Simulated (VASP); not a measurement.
# Ni in VASP: notebook

Ni is run at these levels: PBE; tasks: single point.

Everything below comes from runs of VASP 6.6.1. Logs are shortened: lines on timing, memory, paths and dates and some standing lists are left out, and cuts for length are marked.

## (1) The cell of the first run

The typed cell holds 1 atom: a = 2.490 Å, b = 2.490 Å, c = 2.490 Å, α = 119.98°, β = 119.98°, γ = 90.03°.

## (2) Single point, PBE, collinear spin, ferromagnetic start

The input, INCAR:

```
ALGO = Fast ; EDIFF = 1E-6
ENCUT = 520 ; GGA = PE
ISIF = 2 ; ISMEAR = 0
ISPIN = 2 ; LASPH = True
LCHARG = False ; LMAXMIX = 4
LORBIT = 11 ; LREAL = False
LWAVE = False ; MAGMOM = 0.83
NBANDS = 15 ; NELM = 150
PREC = Accurate ; SIGMA = 0.1
```

The input, KPOINTS:

```
k-points
0
Gamma
  10 10 10
```

The input, POSCAR:

```
Ni
1.0
   -1.2454052770      1.2454082016      1.7604199540
    1.2454052770     -1.2454082016      1.7604199540
    1.2454052770      1.2454082016     -1.7604199540
Ni
1
Direct
    0.5000000000      0.5000000000      0.0000000000
```

Potentials or basis: VASP PAW PBE potentials, release 64 (Ni).

The run is started by

```sh
$ cat potpaw_PBE.64/Ni/POTCAR > POTCAR
$ mpirun -np 1 vasp_std > vasp.out
```

OUTCAR:

```text
EDIFF = 1E-6
   ENCUT = 520
   GGA = PE
   ISIF = 2
   ISMEAR = 0
   ISPIN = 2
   LASPH = True
   LORBIT = 11
   LREAL = False
   NELM = 150
   PREC = Accurate

 ion  position               nearest neighbor table
   1  0.500  0.500  0.000-

  LATTYP: Found a body centered tetragonal cell.
 ALAT       =     2.4908105540
 C/A-ratio  =     1.4135317928

  Lattice vectors:

 A1 = (  -1.2454052770,   1.2454082016,   1.7604199540)
 A2 = (   1.2454052770,  -1.2454082016,   1.7604199540)
 A3 = (   1.2454052770,   1.2454082016,  -1.7604199540)

Analysis of symmetry for initial positions (statically):
=====================================================================
 Subroutine PRICEL returns:
 Original cell was already a primitive cell.

 Routine SETGRP: Setting up the symmetry group for a
 body centered tetragonal supercell.

 Subroutine GETGRP returns: Found 16 space group operations
 (whereof 16 operations were pure point group operations)
 out of a pool of 16 trial point group operations.

The static configuration has the point symmetry D_4h.

Analysis of symmetry for dynamics (positions and initial velocities):
=====================================================================
 Subroutine PRICEL returns:
 Original cell was already a primitive cell.

 Routine SETGRP: Setting up the symmetry group for a
 body centered tetragonal supercell.

 Subroutine GETGRP returns: Found 16 space group operations
 (whereof 16 operations were pure point group operations)
 out of a pool of 16 trial point group operations.

The dynamic configuration has the point symmetry D_4h.

Analysis of structural, dynamic, and magnetic symmetry:
=====================================================================
 Subroutine PRICEL returns:
 Original cell was already a primitive cell.

 Routine SETGRP: Setting up the symmetry group for a
 body centered tetragonal supercell.

 Subroutine GETGRP returns: Found 16 space group operations
 (whereof 16 operations were pure point group operations)
 out of a pool of 16 trial point group operations.

The overall configuration has the point symmetry D_4h.

 Subroutine INISYM returns: Found 16 space group operations
 (whereof 16 operations are pure point group operations),
 and found     1 'primitive' translations

----------------------------------------------------------------------------------------

                                     Primitive cell

  volume of cell :      10.9219

  direct lattice vectors                    reciprocal lattice vectors
    -1.245405277  1.245408202  1.760419954     0.000000000  0.401474793  0.284023138
     1.245405277 -1.245408202  1.760419954     0.401475736  0.000000000  0.284023138
     1.245405277  1.245408202 -1.760419954     0.401475736  0.401474793  0.000000000

  length of vectors
     2.490211699  2.490211699  2.490211699     0.491783644  0.491784414  0.567771764

  position of ions in fractional coordinates (direct lattice)
     0.500000000  0.500000000  0.000000000

  ion indices of the primitive-cell ions
   primitive index   ion index
                 1           1

----------------------------------------------------------------------------------------

 KPOINTS: k-points

Automatic generation of k-mesh.
 Grid dimensions read from file:
 generate k-points for:   10   10   10

 Generating k-lattice:

  Cartesian coordinates                     Fractional coordinates (reciprocal lattice)
     0.000000000  0.040147479  0.028402314     0.100000000 -0.000000000  0.000000000
     0.040147574  0.000000000  0.028402314     0.000000000  0.100000000  0.000000000
     0.040147574  0.040147479  0.000000000     0.000000000 -0.000000000  0.100000000

  Length of vectors
     0.049178364  0.049178441  0.056777176

  Shift w.r.t. Gamma in fractional coordinates (k-lattice)
     0.000000000  0.000000000  0.000000000

 Subroutine IBZKPT returns following result:
 ===========================================

 Found    102 irreducible k-points:

 Following reciprocal coordinates:
            Coordinates               Weight
  0.000000  0.000000  0.000000      1.000000
  0.100000  0.000000 -0.000000      8.000000
  0.200000  0.000000 -0.000000      8.000000
  0.300000  0.000000  0.000000      8.000000
  0.400000  0.000000 -0.000000      8.000000
  0.500000  0.000000 -0.000000      4.000000
[... 16 lines left out ...]
  0.300000  0.300000 -0.000000      8.000000
  0.400000  0.300000 -0.000000     16.000000
 [... further k-points ...]
   k-points           NKPTS =    102   k-points in BZ     NKDIM =    102   number of bands    NBANDS=     15
   number of dos      NEDOS =    301   number of ions     NIONS =      1
   total plane-waves  NPLWV =   8000
   dimension x,y,z NGX =    20 NGY =   20 NGZ =   20
   dimension x,y,z NGXF=    40 NGYF=   40 NGZF=   40
   ions per type =               1
   NGX,Y,Z   is equivalent  to a cutoff of  13.35, 13.35, 13.35 a.u.
   NGXF,Y,Z  is equivalent  to a cutoff of  26.70, 26.70, 26.70 a.u.
 SYSTEM =  unknown system
   PREC   = accura    normal or accurate (medium, high low for compatibility)
   ISTART =      0    job   : 0-new  1-cont  2-samecut
   ICHARG =      2    charge: 1-file 2-atom 10-const
   ISPIN  =      2    spin polarized calculation?
   LNONCOLLINEAR =      F non collinear calculations
   LSORBIT =      F    spin-orbit coupling
   LASPH  =      T    aspherical Exc in radial PAW
   ENCUT  =  520.0 eV  38.22 Ry    6.18 a.u.   4.63  4.63  4.63*2*pi/ulx,y,z
   NELM   =    150;   NELMIN=  2; NELMDL= -5     # of ELM steps
   EDIFF  = 0.1E-05   stopping-criterion for ELM
   LREAL  =      F    real-space projection
   EDIFFG = 0.1E-04   stopping-criterion for IOM
   NSW    =      0    number of steps for IOM
   IBRION =     -1    ionic relax: 0-MD 1-quasi-New 2-CG
   NFREE  =      0    steps in history (QN), initial steepest desc. (CG)
   ISIF   =      2    stress and relaxation
   ISYM   =      2    0-nonsym 1-usesym 2-fastsym
   POTIM  = 0.5000    time-step for ionic-motion
   TEBEG  =    0.0;   TEEND  =   0.0 temperature during run
   PSTRESS=    0.0 pullay stress
   NELECT =      10.0000    total number of electrons
   NUPDOWN=      -1.0000    fix difference up-down
   EMIN   =  10.00;   EMAX   =-10.00  energy-range for DOS
   EFERMI =   0.00;   METHOD = LEGACY
   ISMEAR =     0;   SIGMA  =   0.10  broadening in eV -4-tet -1-fermi 0-gaus
   EFERMI_NEDOS =   21; number of points for ismear=-14 and -15
   IALGO  =     68    algorithm
   IMIX   =      4    mixing-type and parameters
     AMIX     =   0.40;   BMIX     =  1.00
     AMIX_MAG =   1.60;   BMIX_MAG =  1.00
  volume/ion in A,a.u.               =      10.92        73.70
  Fermi-wavevector in a.u.,A,eV,Ry     =   1.589676  3.004052 34.382869  2.527070
  Thomas-Fermi vector in A             =   2.688489
   LORBIT       =     11    0 simple, 1 ext, 2 COOP (PROOUT), +10 PAW based schemes
   GGA     = PE    functional components
   LHFCALC =     F    Hartree Fock is set to
   AEXX    =    0.0000 exact exchange contribution
   IVDW    =     0    specifies the selected vdW correction
   LEPSILON=     F    determine dielectric tensor
   LRPA    =     F    only Hartree local field effects (RPA)
 spin polarized calculation
 RMM-DIIS sequential band-by-band and
 Gauss-broadening in eV      SIGMA  =   0.10
  energy-cutoff  :      520.00
  volume of cell :       10.92
 maximum number of plane-waves:       304
   NGX =  9   NGY =  9   NGZ =  9

 number of electron      10.0000009 magnetization       0.7165252

 Free energy of the ion-electron system (eV)
  ---------------------------------------------------
  ext. energy  EPLUGINS =         0.00000000
  ---------------------------------------------------
  free energy    TOTEN  =        -5.47698689 eV

  energy without entropy =       -5.46842282  energy(sigma->0) =       -5.47270486

 E-fermi :   9.3361     XC(G=0): -13.2350

 val. band max:        9.3354048097   @ k =  -0.2000   0.4000   0.2000
 cond. band min:       9.3482591621   @ k =   0.5000   0.2000   0.1000
 fundamental gap:      0.0128543524
 Fermi energy:         9.3361065136

 spin component 1

 k-point     1 :       0.0000    0.0000    0.0000
  band No.  band energies     occupation
      1       0.3293      1.00000
      2       6.8303      1.00000
      3       6.8303      1.00000
      4       6.8332      1.00000
      5       8.0103      1.00000
      6       8.0136      1.00000
      7      33.0082      0.00000
      8      36.8327      0.00000
      9      36.8328      0.00000
     10      36.8379      0.00000
     11      39.7452      0.00000
     12      39.7480      0.00000
     13      39.7481      0.00000
     14      42.7458      0.00000
     15      48.9697      0.00000

 k-point     2 :       0.1000    0.0000   -0.0000
  band No.  band energies     occupation
      1       0.7167      1.00000
      2       6.7373      1.00000
      3       6.9114      1.00000
      4       6.9133      1.00000
      5       7.9789      1.00000
      6       7.9819      1.00000
      7      31.2279      0.00000
      8      34.2646      0.00000
      9      36.0652      0.00000
     10      36.0688      0.00000
     11      40.9149      0.00000
     12      40.9150      0.00000
     13      40.9691      0.00000
     14      46.0113      0.00000
     15      46.3497      0.00000
[... 365 lines left out ...]
      3       6.4107      1.00000
      4       7.7378      1.00000
      5       8.1589      1.00000
      6      12.2273      0.00000
      7      18.2706      0.00000
      8      20.5434      0.00000
      9      29.5854      0.00000
     10      31.7823      0.00000
     11      44.2695      0.00000
     12      44.6465      0.00000
     13      48.7155      0.00000
     14      49.2531      0.00000
     15      51.0305      0.00000

 k-point    24 :       0.4000    0.3000   -0.0000
  band No.  band energies     occupation
      1       5.4748      1.00000
      2       5.7959      1.00000
      3       6.8427      1.00000
      4       7.8878      1.00000
      5       8.5002      1.00000
      6      14.3871      0.00000
      7      15.7512      0.00000
      8      20.7294      0.00000
      9      27.5111      0.00000
     10      31.0792      0.00000
     11      43.7980      0.00000
     12      46.1248      0.00000
     13      46.9326      0.00000
     14      52.9205      0.00000
     15      53.6935      0.00000

 [... further k-points ...]

 spin component 2

 k-point     1 :       0.0000    0.0000    0.0000
  band No.  band energies     occupation
      1       0.3120      1.00000
      2       7.6810      1.00000
      3       7.6810      1.00000
      4       7.6838      1.00000
      5       8.6725      1.00000
      6       8.6755      1.00000
      7      32.8537      0.00000
      8      36.8316      0.00000
      9      36.8318      0.00000
     10      36.8372      0.00000
     11      39.8792      0.00000
     12      39.8823      0.00000
     13      39.8824      0.00000
     14      42.6300      0.00000
     15      49.2065      0.00000

 k-point     2 :       0.1000    0.0000   -0.0000
  band No.  band energies     occupation
      1       0.7001      1.00000
      2       7.5730      1.00000
      3       7.7643      1.00000
      4       7.7663      1.00000
      5       8.6403      1.00000
      6       8.6431      1.00000
      7      31.2393      0.00000
      8      34.1915      0.00000
      9      36.1211      0.00000
     10      36.1248      0.00000
     11      40.9464      0.00000
     12      40.9745      0.00000
     13      40.9748      0.00000
     14      45.9967      0.00000
     15      46.5536      0.00000
[... 365 lines left out ...]
      3       7.1111      1.00000
      4       8.3695      1.00000
      5       9.0928      0.99971
      6      12.6629      0.00000
      7      18.5187      0.00000
      8      20.7219      0.00000
      9      29.6836      0.00000
     10      31.8305      0.00000
     11      44.1929      0.00000
     12      44.6737      0.00000
     13      48.8603      0.00000
     14      49.3412      0.00000
     15      51.3145      0.00000

 k-point    24 :       0.4000    0.3000   -0.0000
  band No.  band energies     occupation
      1       6.0579      1.00000
      2       6.2876      1.00000
      3       7.5382      1.00000
      4       8.5650      1.00000
      5       9.4159      0.12948
      6      14.6494      0.00000
      7      16.0554      0.00000
      8      20.9133      0.00000
      9      27.5933      0.00000
     10      31.1674      0.00000
     11      43.8961      0.00000
     12      46.1467      0.00000
     13      46.8911      0.00000
     14      53.0626      0.00000
     15      53.8855      0.00000

 [... further k-points ...]
[... 5 lines left out ...]
  --------------------------------------------------------------------------------------
  -------------------------------------------------------------------------------------
  Total       -0.0218082     -0.0218083     -0.0182643      0.0000000      0.0000000      0.0000000
  in kB       -3.1991307     -3.1991457     -2.6792647      0.0000000      0.0000000      0.0000000
  external PRESSURE =      -3.0258471 kB  Pullay stress =       0.0000000 kB

 VOLUME and BASIS-vectors are now :
 -----------------------------------------------------------------------------
  energy-cutoff  :      520.00
  volume of cell :       10.92
      direct lattice vectors                 reciprocal lattice vectors
    -1.245405277  1.245408202  1.760419954     0.000000000  0.401474793  0.284023138
     1.245405277 -1.245408202  1.760419954     0.401475736  0.000000000  0.284023138
     1.245405277  1.245408202 -1.760419954     0.401475736  0.401474793  0.000000000

 POSITION                                       TOTAL-FORCE (eV/Angst)
 -----------------------------------------------------------------------------------
      0.00000      0.00000      1.76042         0.000000     -0.000000      0.000000
 -----------------------------------------------------------------------------------
    total drift:                               -0.000000     -0.000000      0.000000

  FREE ENERGIE OF THE ION-ELECTRON SYSTEM (eV)
  ---------------------------------------------------
  free  energy   TOTEN  =        -5.4769868934 eV

  energy  without entropy=       -5.4684228236  energy(sigma->0) =       -5.47270486

 total charge

# of ion       s       p       d       tot
------------------------------------------
    1        0.498   0.497   8.306   9.301

 magnetization (x)

# of ion       s       p       d       tot
------------------------------------------
    1       -0.003  -0.022   0.753   0.727
```

Wall time 29 s (1 thread of AMD EPYC 7R13 (Zen 3), shared host); peak memory 0.11 GiB.

Results:

```yaml
Free_energy: -5.4770 eV
Pressure: -0.3 GPa
Net_moment: 0.72 μB per cell
Site_moments: Ni +0.73 μB
Valence_electrons_inside_the_program's_atomic_spheres: Ni 9.30
```

(Part 1 of 2 ends here.)
